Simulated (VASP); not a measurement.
Here is a VASP 6.6.1 calculation.

The input INCAR:

```
ALGO     = Normal         # electronic algorithm
EDIFF    = 1E-6           # SCF threshold, eV
ENCUT    = 400            # plane-wave cutoff, eV
GGA      = PE             # functional
GGA_COMPAT= False        
ISIF     = 2              # what is computed and relaxed
ISMEAR   = 1              # smearing method
LASPH    = True           # aspherical terms in the spheres
LCHARG   = False          # write CHGCAR
LREAL    = False          # projectors in reciprocal space
LWAVE    = False          # write WAVECAR
NBANDS   = 26             # bands
NELM     = 120            # most SCF steps
PREC     = Accurate       # precision mode
SIGMA    = 0.1            # smearing width, eV
```

The input KPOINTS:

```
k-points
0
Gamma
  10 6 7
```

The input POSCAR:

```
Al
1.0
    4.0408261835      0.0000000000      0.0000000000
    0.0000000000      6.3891071875      0.0000000000
    0.0000000000      0.0000000000      7.2229777489
Al
10
Direct
    0.0000000000     -0.0246242963      0.0392186214
    0.5000000000      0.3094866138      0.0392389925
    0.0000000000      0.5918078648      0.2248017570
    0.5000000000      0.9000000000      0.2891996119
    0.0000000000      0.2081921352      0.3535974668
    0.5000000000      0.4905133862      0.5391602313
    0.0000000000      0.8246242963      0.5391806025
    0.0000000000      0.2081755426      0.7248320981
    0.5000000000      0.9000000000      0.7891996119
    0.0000000000      0.5918244574      0.8535671257
```

Potentials or basis: VASP PAW PBE potentials, release 64 (Al).

Run with:

```bash
$ cat potpaw_PBE.64/Al/POTCAR > POTCAR
$ mpirun -np 1 vasp_std > vasp.out
```

(1) Predict the pressure.

(2) Estimate the band gap on the k mesh.

Results:

(1) -1.7 GPa.

(2) zero (bands 15 and 16 overlap by 2.53 eV).

Cost: the PBE single point behind this (10 atoms in its input) took 6.3 min of wall time on one MPI rank of virtual AMD Turin. The host was shared with other jobs.
